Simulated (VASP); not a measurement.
Set up this calculation in VASP 6.6.1, as the native input.

```yaml
Task: single point
Functional: LDA
Potentials_or_basis: VASP PAW LDA potentials, release 64 (Mo_sv, S)
Cutoff: 500 eV
k_mesh: 4 × 4 × 4
Occupations: gaussian, width 0.01 eV
Spin: no spin polarisation
Dipole_correction: no
Further_INCAR_settings: ALGO = Normal; EDIFF = 1e-06; NBANDS = 20
```

The structure of MoS2 lies in POSCAR:

```
MoS2
1.0
    1.5875907347      0.9165959380      6.1939395993
   -1.5875907347      0.9165959380      6.1939395993
    0.0000000000     -1.8331918760      6.1939395993
Mo S
1 2
Direct
   -0.0000146007     -0.0000146007     -0.0000146007
    0.4170015121      0.4170015121      0.4170015121
    0.2496797553      0.2496797553      0.2496797553
```

These files were run (other wordings do the same):

INCAR

```
SYSTEM = MoS2
PREC = Accurate ; ENCUT = 500
EDIFF = 1E-6 ; ISMEAR = 0
SIGMA = 0.01 ; LREAL = .FALSE.
LASPH = .TRUE. ; NELM = 120
ALGO = Normal ; ISIF = 2
LWAVE = .FALSE. ; LCHARG = .FALSE.
GGA = CA ; NBANDS = 20
GGA_COMPAT = .FALSE.
```

KPOINTS

```
regular mesh
0
G
  4 4 4
  0 0 0
```

Potentials or basis: VASP PAW LDA potentials, release 64 (Mo_sv, S).

Launch:

```bash
$ cat potpaw_LDA.64/Mo_sv/POTCAR potpaw_LDA.64/S/POTCAR > POTCAR
$ mpirun -np 1 vasp_std > vasp.out
```

Results of the run:

```yaml
Pressure: -5.5 GPa
Largest_force: 0.337 eV/Å
Band_gap_on_the_k_mesh: 1.18 eV (least direct gap 2.10 eV)
```

Caveat: the k points lie up to 0.58 Å⁻¹ apart.

Wall time 66 s on 1 thread of Intel(R) Xeon(R) Processor (Emerald Rapids), on a shared host, peak memory 0.24 GiB.
